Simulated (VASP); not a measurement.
Write the native input for VASP 6.6.1 that does the following.

```yaml
Task: single point
Functional: PBEsol
Potentials_or_basis: VASP PAW PBE potentials, release 64 (C)
Cutoff: 520 eV
k_mesh: 14 × 14 × 8
Occupations: gaussian, width 0.01 eV
Spin: no spin polarisation
Dipole_correction: no
Further_INCAR_settings: ALGO = Normal; EDIFF = 1e-07; NBANDS = 11
```

The structure of C lies in POSCAR:

```
C
1.0
    2.1290159473     -1.2292017376     -0.0105319831
    2.1290159473      1.2292017376     -0.0105319831
   -1.3978819084      0.0000000000      3.5778790368
C
2
Direct
    0.8333503258      0.8333503258      0.0000501998
    0.1666496742      0.1666496742      0.9999498002
```

One way to write it, as run:

INCAR

```
SYSTEM = C
ALGO = Normal
EDIFF = 1E-7
ENCUT = 520
GGA = PS
ISIF = 2
ISMEAR = 0
LASPH = .TRUE.
LCHARG = .FALSE.
LREAL = .FALSE.
LWAVE = .FALSE.
NBANDS = 11
NELM = 80
PREC = Accurate
SIGMA = 0.01
```

KPOINTS

```
k-points
0
G
  14 14 8
  0 0 0
```

Potentials or basis: VASP PAW PBE potentials, release 64 (C).

Launch:

```console
$ cat potpaw_PBE.64/C/POTCAR > POTCAR
$ mpirun -np 1 vasp_std > vasp.out
```

It gave:

- Pressure: 0.8 GPa

Caveat: this functional lacks dispersion, which binds layers or chains, so the pressure and a relaxed spacing across them are unreliable; the PAW data sets were made with another functional, which shifts forces and pressure a little.

Wall time 94 s on 1 thread of Intel(R) Xeon(R) Platinum 8259CL CPU @ 2.50GHz (Skylake/Cascade Lake) (shared host), peak memory 0.17 GiB.
